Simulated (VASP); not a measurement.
# Ni (Fm-3m) in VASP: a series of runs

The runs below take Ni through single point, with r2SCAN.

Program: VASP 6.6.1. These are calculated values, not measurements. Logs are shortened: lines on timing, memory, paths and dates and some standing lists are left out, and cuts for length are marked.

## 1. The cell of the first run

The structure is cubic, space group Fm-3m (No. 225). The conventional cell has a = 3.517 Å, b = 3.517 Å, c = 3.517 Å, α = 90.00°, β = 90.00°, γ = 90.00°. Within 3.3 Å of Ni (site symmetry m-3m) lie 12 Ni at 2.49 Å.

## 2. Single point, r2SCAN

POSCAR

```
Ni
1.0
    0.0000000000      3.5171000000      3.5171000000
    1.7585500000      0.0000000000      1.7585500000
    1.7585500000      1.7585500000      0.0000000000
Ni
2
Direct
    0.0000000000      0.0000000000      0.0000000000
    0.5000000000      0.0000000000      0.0000000000
```

INCAR.step1

```
SYSTEM = Ni
PREC = Accurate ; ENCUT = 660
ISMEAR = -1 ; SIGMA = 0.1
LREAL = .FALSE. ; LASPH = .TRUE.
NELM = 120 ; NBANDS = 17
GGA = PE ; ALGO = Normal
EDIFF = 1E-5 ; LWAVE = .TRUE.
LCHARG = .FALSE. ; GGA_COMPAT = .FALSE.
```

INCAR.step2

```
SYSTEM = Ni
PREC = Accurate ; ENCUT = 660
EDIFF = 1E-6 ; ISMEAR = -1
SIGMA = 0.1 ; LREAL = .FALSE.
LASPH = .TRUE. ; NELM = 120
ALGO = Normal ; ISIF = 2
LWAVE = .FALSE. ; LCHARG = .FALSE.
METAGGA = R2SCAN ; LMIXTAU = .TRUE.
NBANDS = 17 ; ISTART = 1
GGA_COMPAT = .FALSE.
```

KPOINTS

```
Automatic mesh
0
G
  7 14 14
  0 0 0
```

Potentials or basis: VASP PAW PBE potentials, release 64 (Ni).

On the command line:

```console
$ cat potpaw_PBE.64/Ni/POTCAR > POTCAR
$ cp INCAR.step1 INCAR
$ mpirun -np 1 vasp_std > vasp.out
$ cp INCAR.step2 INCAR
$ mpirun -np 1 vasp_std > vasp.out
```

OUTCAR:

```text
SYSTEM = Ni
   PREC = Accurate
   ENCUT = 660
   EDIFF = 1E-6
   ISMEAR = -1
   LREAL = .FALSE.
   LASPH = .TRUE.
   NELM = 120
   ISIF = 2
   METAGGA = R2SCAN
   ISTART = 1

 ion  position               nearest neighbor table
   1  0.000  0.000  0.000-   2 2.49   2 2.49   2 2.49   2 2.49   2 2.49   2 2.49
   2  0.500  0.000  0.000-   1 2.49   1 2.49   1 2.49   1 2.49   1 2.49   1 2.49

  LATTYP: Found a trigonal (rhomboedric) cell.
 ALAT       =     4.3075501872
 COS(alpha) =     0.8333333333

  Lattice vectors:

 A1 = (   1.7585500000,  -1.7585500000,  -3.5171000000)
 A2 = (   3.5171000000,  -1.7585500000,  -1.7585500000)
 A3 = (   1.7585500000,  -3.5171000000,  -1.7585500000)

Analysis of symmetry for initial positions (statically):
=====================================================================
 Subroutine PRICEL returns following result:

  LATTYP: Found a face centered cubic cell.
 ALAT       =     3.5171000000

  Lattice vectors:

 A1 = (   0.0000000000,   1.7585500000,   1.7585500000)
 A2 = (   1.7585500000,   0.0000000000,   1.7585500000)
 A3 = (   1.7585500000,   1.7585500000,   0.0000000000)

   2 primitive cells build up your supercell.

 Routine SETGRP: Setting up the symmetry group for a
 trigonal (rhombohedral) supercell.

 Subroutine GETGRP returns: Found 12 space group operations
 (whereof 12 operations were pure point group operations)
 out of a pool of 12 trial point group operations.

The static configuration has the point symmetry D_3d.

Analysis of symmetry for dynamics (positions and initial velocities):
=====================================================================
 Subroutine PRICEL returns following result:

  LATTYP: Found a face centered cubic cell.
 ALAT       =     3.5171000000

  Lattice vectors:

 A1 = (   0.0000000000,   1.7585500000,   1.7585500000)
 A2 = (   1.7585500000,   0.0000000000,   1.7585500000)
 A3 = (   1.7585500000,   1.7585500000,   0.0000000000)

   2 primitive cells build up your supercell.

 Routine SETGRP: Setting up the symmetry group for a
 trigonal (rhombohedral) supercell.

 Subroutine GETGRP returns: Found 12 space group operations
 (whereof 12 operations were pure point group operations)
 out of a pool of 12 trial point group operations.

The dynamic configuration has the point symmetry D_3d.
[... 109 lines left out ...]
   ICHARG =      0    charge: 1-file 2-atom 10-const
   ISPIN  =      1    spin polarized calculation?
   LNONCOLLINEAR =      F non collinear calculations
   LSORBIT =      F    spin-orbit coupling
   LASPH  =      T    aspherical Exc in radial PAW
   ENCUT  =  660.0 eV  48.51 Ry    6.96 a.u.  10.42  5.21  5.21*2*pi/ulx,y,z
   NELM   =    120;   NELMIN=  2; NELMDL=  0     # of ELM steps
   EDIFF  = 0.1E-05   stopping-criterion for ELM
   LREAL  =      F    real-space projection
   EDIFFG = 0.1E-04   stopping-criterion for IOM
   NSW    =      0    number of steps for IOM
   IBRION =     -1    ionic relax: 0-MD 1-quasi-New 2-CG
   NFREE  =      0    steps in history (QN), initial steepest desc. (CG)
   ISIF   =      2    stress and relaxation
   ISYM   =      2    0-nonsym 1-usesym 2-fastsym
   POTIM  = 0.5000    time-step for ionic-motion
   TEBEG  =    0.0;   TEEND  =   0.0 temperature during run
   PSTRESS=    0.0 pullay stress
   NELECT =      20.0000    total number of electrons
   NUPDOWN=      -1.0000    fix difference up-down
   EMIN   =  10.00;   EMAX   =-10.00  energy-range for DOS
   EFERMI =   0.00;   METHOD = LEGACY
   ISMEAR =    -1;   SIGMA  =   0.10  broadening in eV -4-tet -1-fermi 0-gaus
   EFERMI_NEDOS =   21; number of points for ismear=-14 and -15
   IALGO  =     38    algorithm
   IMIX   =      4    mixing-type and parameters
     AMIX     =   0.40;   BMIX     =  1.00
     AMIX_MAG =   1.60;   BMIX_MAG =  1.00
  volume/ion in A,a.u.               =      10.88        73.40
  Fermi-wavevector in a.u.,A,eV,Ry     =   1.591879  3.008216 34.478244  2.534079
  Thomas-Fermi vector in A             =   2.690351
   LORBIT       =      0    0 simple, 1 ext, 2 COOP (PROOUT), +10 PAW based schemes
   METAGGA = R2SCAN    functional components
   LHFCALC =     F    Hartree Fock is set to
   AEXX    =    0.0000 exact exchange contribution
   IVDW    =     0    specifies the selected vdW correction
   LEPSILON=     F    determine dielectric tensor
   LRPA    =     F    only Hartree local field effects (RPA)
 non-spin polarized calculation
  energy-cutoff  :      660.00
  volume of cell :       21.75
 maximum number of plane-waves:       854
 NGX is ok and might be reduce to    42

 number of electron      20.0000008 magnetization

 Free energy of the ion-electron system (eV)
  ---------------------------------------------------
  ext. energy  EPLUGINS =         0.00000000
  ---------------------------------------------------
  free energy    TOTEN  =       -23.72776983 eV

  energy without entropy =      -23.55655813  energy(sigma->0) =      -23.64216398

 E-fermi :   8.9751     XC(G=0): -14.3576

 val. band max:        8.9699408568   @ k =   0.1429   0.3571   0.0000
 cond. band min:       8.9754043101   @ k =   0.4286   0.5000   0.0000
 fundamental gap:      0.0054634534
 Fermi energy:         8.9751350018

 k-point     1 :       0.0000    0.0000    0.0000
  band No.  band energies     occupation
      1      -0.1847      2.00000
      2       4.4331      2.00000
      3       7.0000      2.00000
      4       7.0000      2.00000
      5       7.0926      2.00000
      6       7.0926      2.00000
[... 457 lines left out ...]
      4       6.4669      2.00000
      5       7.1213      2.00000
      6       7.1336      2.00000
[... 9 lines left out ...]
     16      28.6121      0.00000
     17      28.9171      0.00000

 [... further k-points ...]

------------------------ aborting loop because EDIFF is reached ----------------------------------------

  FORCE on cell =-STRESS in cart. coord.  units (eV):
  Direction    XX          YY          ZZ          XY          YZ          ZX
  --------------------------------------------------------------------------------------
  -------------------------------------------------------------------------------------
  Total       -1.1485599     -1.1485599     -1.1485599      0.0000229     -0.0000229      0.0000229
  in kB      -84.5940996    -84.5940996    -84.5940996      0.0016861     -0.0016861      0.0016861
  external PRESSURE =     -84.5940996 kB  Pullay stress =       0.0000000 kB

 VOLUME and BASIS-vectors are now :
 -----------------------------------------------------------------------------
  energy-cutoff  :      660.00
  volume of cell :       21.75
      direct lattice vectors                 reciprocal lattice vectors
     0.000000000  3.517100000  3.517100000    -0.142162577  0.142162577  0.142162577
     1.758550000  0.000000000  1.758550000     0.284325154 -0.284325154  0.284325154
     1.758550000  1.758550000  0.000000000     0.284325154  0.284325154 -0.284325154

 POSITION                                       TOTAL-FORCE (eV/Angst)
 -----------------------------------------------------------------------------------
      0.00000      0.00000      0.00000        -0.000000      0.000000      0.000000
      0.00000      1.75855      1.75855         0.000000     -0.000000     -0.000000
 -----------------------------------------------------------------------------------
    total drift:                               -0.000000     -0.000000      0.000000

  FREE ENERGIE OF THE ION-ELECTRON SYSTEM (eV)
  ---------------------------------------------------
  free  energy   TOTEN  =       -23.7277698336 eV

  energy  without entropy=      -23.5565581311  energy(sigma->0) =      -23.64216398
```

OSZICAR.step1:

```text
N       E                     dE             d eps       ncg     rms          rms(c)
DAV:   1     0.983551107491E+02    0.98355E+02   -0.10913E+04  5168   0.198E+03
DAV:   2    -0.932487749722E+01   -0.10768E+03   -0.10153E+03  4932   0.277E+02
DAV:   3    -0.129754358596E+02   -0.36506E+01   -0.35626E+01  5512   0.672E+01
DAV:   4    -0.130221427836E+02   -0.46707E-01   -0.46681E-01  6111   0.643E+00
DAV:   5    -0.130232763424E+02   -0.11336E-02   -0.11335E-02  5557   0.935E-01    0.137E+01
DAV:   6    -0.116313673662E+02    0.13919E+01   -0.10813E+01  5092   0.714E+01    0.838E+00
DAV:   7    -0.109683659509E+02    0.66300E+00   -0.23035E+00  5108   0.296E+01    0.240E+00
DAV:   8    -0.109352820113E+02    0.33084E-01   -0.16011E-02  7480   0.220E+00    0.702E-01
DAV:   9    -0.109313987711E+02    0.38832E-02   -0.98061E-04  7305   0.442E-01    0.561E-02
DAV:  10    -0.109314042071E+02   -0.54360E-05   -0.56160E-05  5215   0.770E-02
   1 F= -.10931404E+02 E0= -.10842323E+02  d E =-.178163E+00
```

It took 7.1 min on 1 thread of Oxide Virtual Turin-like, shared host; peak memory 0.18 GiB.

Results:

| Quantity | Value |
| --- | --- |
| Free energy | -23.7278 eV |
| Pressure | -8.5 GPa |
| Band gap on the k mesh | zero (bands 10 and 11 overlap by 0.86 eV) |

Levels at points of the mesh, in eV from the Fermi level:
```tsv
k point	band 7	band 8	band 9	band 10	band 11	band 12	band 13	band 14
(0.00, 0.00, 0.00)	-1.88	-0.84	-0.84	-0.15	-0.04	-0.04	6.36	23.26
(0.00, 0.50, 0.00)	-0.11	-0.04	-0.04	0.18	0.18	2.73	6.36	9.90
```

Caveat: the cell stands under tension; the PAW data sets were made with another functional, which shifts forces and pressure a little; the run has no spin polarisation.

## 3. Single point, r2SCAN, collinear spin, ferromagnetic start

POSCAR is that of step 2.

INCAR.step1

```
SYSTEM = Ni
ALGO = Normal
EDIFF = 1E-5
ENCUT = 660
GGA = PE
GGA_COMPAT = .False.
ISMEAR = -1
ISPIN = 2
LASPH = .True.
LCHARG = .False.
LMAXMIX = 4
LREAL = .False.
LWAVE = .True.
MAGMOM = 2 2
NBANDS = 21
NELM = 200
PREC = Accurate
SIGMA = 0.1
```

INCAR.step2

```
SYSTEM = Ni
ALGO = Normal
EDIFF = 1E-6
ENCUT = 660
GGA_COMPAT = .False.
ISIF = 2
ISMEAR = -1
ISPIN = 2
ISTART = 1
LASPH = .True.
LCHARG = .False.
LMAXMIX = 4
LMIXTAU = .True.
LORBIT = 11
LREAL = .False.
LWAVE = .False.
MAGMOM = 2 2
METAGGA = R2SCAN
NBANDS = 21
NELM = 200
PREC = Accurate
SIGMA = 0.1
```

KPOINTS

```
k-points
0
Gamma
  7 14 14
  0 0 0
```

Potentials or basis: VASP PAW PBE potentials, release 64 (Ni).

On the command line:

```console
$ cat potpaw_PBE.64/Ni/POTCAR > POTCAR
$ cp INCAR.step1 INCAR
$ mpirun -np 1 vasp_std > vasp.out
$ cp INCAR.step2 INCAR
$ mpirun -np 1 vasp_std > vasp.out
```

Run time: 21 min. Hardware: 1 thread of Oxide Virtual Turin-like, shared host; peak memory 0.25 GiB.

It converged, with:

```
Free energy                                           : -23.9183 eV
Pressure                                              : -6.2 GPa
Net moment                                            : 1.48 μB per cell
Site moments                                          : Ni +0.76 μB
Valence electrons inside the program's atomic spheres : Ni 9.35
```

Levels at points of the mesh, in eV from the Fermi level:
Spin up:
```tsv
k point	band 7	band 8	band 9	band 10	band 11	band 12	band 13	band 14	band 15	band 16
(0.00, 0.00, 0.00)	-2.86	-1.65	-1.65	-1.06	-1.06	-0.39	5.65	23.00	24.55	25.65
(0.00, 0.50, 0.00)	-1.06	-0.99	-0.99	-0.95	-0.39	2.49	5.65	9.35	15.42	15.42
```
Spin down:
```tsv
k point	band 7	band 8	band 9	band 10	band 11	band 12
(0.00, 0.00, 0.00)	-1.59	-0.88	-0.88	-0.62	0.20	0.20
(0.00, 0.50, 0.00)	-0.13	0.20	0.20	0.56	0.56	2.23
```

Caveat: the cell stands under tension; the PAW data sets were made with another functional, which shifts forces and pressure a little.

## 4. Single point, r2SCAN, collinear spin, ferromagnetic start

POSCAR is that of step 3.

INCAR.step1

```
ALGO = Normal
EDIFF = 1E-5
ENCUT = 660
GGA = PE
GGA_COMPAT = False
ISMEAR = -1
ISPIN = 2
LASPH = True
LCHARG = False
LMAXMIX = 4
LREAL = False
LWAVE = True
MAGMOM = 0.9 0.9
NBANDS = 21
NELM = 200
PREC = Accurate
SIGMA = 0.1
```

INCAR.step2

```
ALGO = Normal
EDIFF = 1E-6
ENCUT = 660
GGA_COMPAT = False
ISIF = 2
ISMEAR = -1
ISPIN = 2
ISTART = 1
LASPH = True
LCHARG = True
LELF = True
LMAXMIX = 4
LMIXTAU = True
LORBIT = 11
LREAL = False
LVHAR = True
LWAVE = False
MAGMOM = 0.9 0.9
METAGGA = R2SCAN
NBANDS = 21
NELM = 200
PREC = Accurate
SIGMA = 0.1
```

KPOINTS

```
k-points
0
Gamma
  7 14 14
```

On the command line:

```console
$ cat potpaw_PBE.64/Ni/POTCAR > POTCAR
$ cp INCAR.step1 INCAR
$ mpirun -np 1 vasp_std > vasp.out
$ cp INCAR.step2 INCAR
$ mpirun -np 1 vasp_std > vasp.out
```

It took 23 min on 1 thread of Oxide Virtual Turin-like, shared host; peak memory 0.24 GiB.

It converged, with:

| Quantity | Value |
| --- | --- |
| Free energy | -23.9183 eV |
| Pressure | -6.2 GPa |
| Net moment | 1.48 μB per cell |
| Site moments | Ni +0.76 μB |
| Valence electrons inside the program's atomic spheres | Ni 9.35 |

Levels at points of the mesh, in eV from the Fermi level:
Spin up:
```tsv
k point	band 8	band 9	band 10	band 11	band 12	band 13	band 14	band 15
(0.00, 0.00, 0.00)	-1.65	-1.65	-1.06	-1.06	-0.39	5.65	23.00	24.55
(0.00, 0.50, 0.00)	-0.99	-0.99	-0.95	-0.39	2.49	5.65	9.35	15.42
```
Spin down:
```tsv
k point	band 6	band 7	band 8	band 9	band 10	band 11	band 12	band 13
(0.00, 0.00, 0.00)	-1.59	-1.59	-0.88	-0.88	-0.62	0.20	0.20	6.35
(0.00, 0.50, 0.00)	-0.62	-0.13	0.20	0.20	0.56	0.56	2.23	6.35
```

Caveat: the cell stands under tension; the PAW data sets were made with another functional, which shifts forces and pressure a little.

## 5. Single point, r2SCAN, collinear spin, ferromagnetic start

POSCAR is that of step 4.

INCAR.step1

```
SYSTEM = Ni
PREC     = Accurate       ! precision mode
ENCUT    = 660            ! plane-wave cutoff, eV
ISMEAR   = -1             ! smearing method
SIGMA    = 0.1            ! smearing width, eV
LREAL    = .FALSE.        ! projectors in reciprocal space
LASPH    = .TRUE.         ! aspherical terms in the spheres
NELM     = 200            ! most SCF steps
ISPIN    = 2              ! spin polarisation
MAGMOM   = 0.4 0.4        ! initial moments
LMAXMIX  = 4              ! l up to which the mixer works
NBANDS   = 21             ! bands
GGA      = PE             ! functional
ALGO     = Normal         ! electronic algorithm
EDIFF    = 1E-5           ! SCF threshold, eV
LWAVE    = .TRUE.         ! write WAVECAR
LCHARG   = .FALSE.        ! write CHGCAR
GGA_COMPAT= .FALSE.
```

INCAR.step2

```
SYSTEM = Ni
PREC     = Accurate       ! precision mode
ENCUT    = 660            ! plane-wave cutoff, eV
EDIFF    = 1E-6           ! SCF threshold, eV
ISMEAR   = -1             ! smearing method
SIGMA    = 0.1            ! smearing width, eV
LREAL    = .FALSE.        ! projectors in reciprocal space
LASPH    = .TRUE.         ! aspherical terms in the spheres
NELM     = 200            ! most SCF steps
ALGO     = Normal         ! electronic algorithm
ISIF     = 2              ! what is computed and relaxed
LWAVE    = .FALSE.        ! write WAVECAR
LCHARG   = .FALSE.        ! write CHGCAR
ISPIN    = 2              ! spin polarisation
MAGMOM   = 0.4 0.4        ! initial moments
LORBIT   = 11             ! projections on sites
LMAXMIX  = 4              ! l up to which the mixer works
METAGGA  = R2SCAN         ! meta-GGA
LMIXTAU  = .TRUE.       
NBANDS   = 21             ! bands
ISTART   = 1            
GGA_COMPAT= .FALSE.
```

KPOINTS

```
Automatic mesh
0
G
  7 14 14
  0 0 0
```

On the command line:

```console
$ cat potpaw_PBE.64/Ni/POTCAR > POTCAR
$ cp INCAR.step1 INCAR
$ mpirun -np 1 vasp_std > vasp.out
$ cp INCAR.step2 INCAR
$ mpirun -np 1 vasp_std > vasp.out
```

It took 21 min on 1 thread of Oxide Virtual Turin-like, shared host; peak memory 0.24 GiB.

Results (log left out):

| Property | Result |
| --- | --- |
| Free energy | -23.9183 eV |
| Pressure | -6.2 GPa |
| Net moment | 1.48 μB per cell |
| Site moments | Ni +0.76 μB |
| Valence electrons inside the program's atomic spheres | Ni 9.35 |

Levels at points of the mesh, in eV from the Fermi level:
Spin up:
| k point | band 8 | band 9 | band 10 | band 11 | band 12 | band 13 | band 14 | band 15 |
| --- | --- | --- | --- | --- | --- | --- | --- | --- |
| (0.00, 0.00, 0.00) | -1.65 | -1.65 | -1.06 | -1.06 | -0.39 | 5.65 | 23.00 | 24.55 |
| (0.00, 0.50, 0.00) | -0.99 | -0.99 | -0.95 | -0.39 | 2.49 | 5.65 | 9.35 | 15.42 |
Spin down:
```csv
k point,band 6,band 7,band 8,band 9,band 10,band 11,band 12,band 13
"(0.00, 0.00, 0.00)",-1.59,-1.59,-0.88,-0.88,-0.62,0.20,0.20,6.35
"(0.00, 0.50, 0.00)",-0.62,-0.13,0.20,0.20,0.56,0.56,2.23,6.35
```

Caveat: the cell stands under tension; the PAW data sets were made with another functional, which shifts forces and pressure a little.

The gap in the log of VASP goes by the Fermi energy; the results here count the filled bands.